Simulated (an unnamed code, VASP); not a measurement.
**As in VASP and in the unnamed code**

The input INCAR:

```
SYSTEM = As
  PREC = Accurate
  ENCUT = 520
  EDIFF = 1E-7
  ISMEAR = 0
  SIGMA = 0.1
  LREAL = .FALSE.
  LASPH = .TRUE.
  NELM = 60
  ALGO = Normal
  ISIF = 2
  LWAVE = .FALSE.
  LCHARG = .TRUE.
  GGA = PE
  LELF = .TRUE.
  LVHAR = .TRUE.
  NBANDS = 18
```

Contents of KPOINTS:

```
regular mesh
0
G
  4 4 4
  0 0 0
```

POSCAR

```
As
1.0
   -2.7483155000      2.7483155000      2.7483155000
    2.7483155000     -2.7483155000      2.7483155000
    2.7483155000      2.7483155000     -2.7483155000
As
4
Direct
    0.1433936700      0.1433936700      0.1433936700
    0.5000000000      0.0000000000      0.3566063300
    0.0000000000      0.3566063300      0.5000000000
    0.3566063300      0.5000000000      0.0000000000
```

Input for the unnamed code:

```yaml
crystal:
  lattice:
    - [-2.7483155, 2.7483155, 2.7483155]
    - [2.7483155, -2.7483155, 2.7483155]
    - [2.7483155, 2.7483155, -2.7483155]
  atoms:
    - { symbol: As, position: [0.14339367, 0.14339367, 0.14339367] }
    - { symbol: As, position: [0.5, 0.0, 0.35660633] }
    - { symbol: As, position: [0.0, 0.35660633, 0.5] }
    - { symbol: As, position: [0.35660633, 0.5, 0.0] }
basis:
  ecutwfc: 420
kpoints:
  mp_grid: { grid: [4, 4, 4] }
hamiltonian:
  xc: pbe
scf:
  occupations: { method: gaussian, width: 0.1 }
  lower_state_search: "off"
output:
  forces: true
  stress: true
  eigenvalues: true
```

Alike in both runs: task single point; functional PBE; k mesh 4 × 4 × 4; occupations gaussian, width 0.1 eV; no spin polarisation.

|  | VASP | unnamed code |
| --- | --- | --- |
| version | VASP 6.6.1 | unnamed code |
| potentials or method | VASP PAW PBE potentials, release 64 (As) | scalar-relativistic, plane waves, PAW |
| plane-wave cutoff (eV) | 520 | 420 |
| valence electrons in the cell | 20 | 60 |

|  | VASP | unnamed code | unnamed code less VASP |
| --- | --- | --- | --- |
| gap on the k mesh at the Fermi level (eV) | 1.43 | 1.45 | +0.018 |
| least direct gap on the mesh (eV) | 1.43 | 1.45 | +0.018 |
| rms of the force components (eV/Å) | 3.472 | 3.387 | -0.0847 |

Atom by atom the forces differ by 0.085 eV/Å (rms over components). VASP's potentials hold 20 valence electrons a cell and the unnamed code's 60, so a difference there can come from the potentials and not from the codes.

Time and hardware:

- unnamed code: 3.5 s of wall time on 1 thread of an Intel Xeon at 2.5 GHz (Skylake/Cascade Lake), started by `dft run input.yaml --threads 1 --pin off --max-ram 2560MiB --backend cpu --events-out ev --progress --plain --runs-dir out`.

Each run was timed once on a shared host, so it is rough. A time includes anything else that the run computed. The unnamed code was a development build. These times show the scale of the cost.
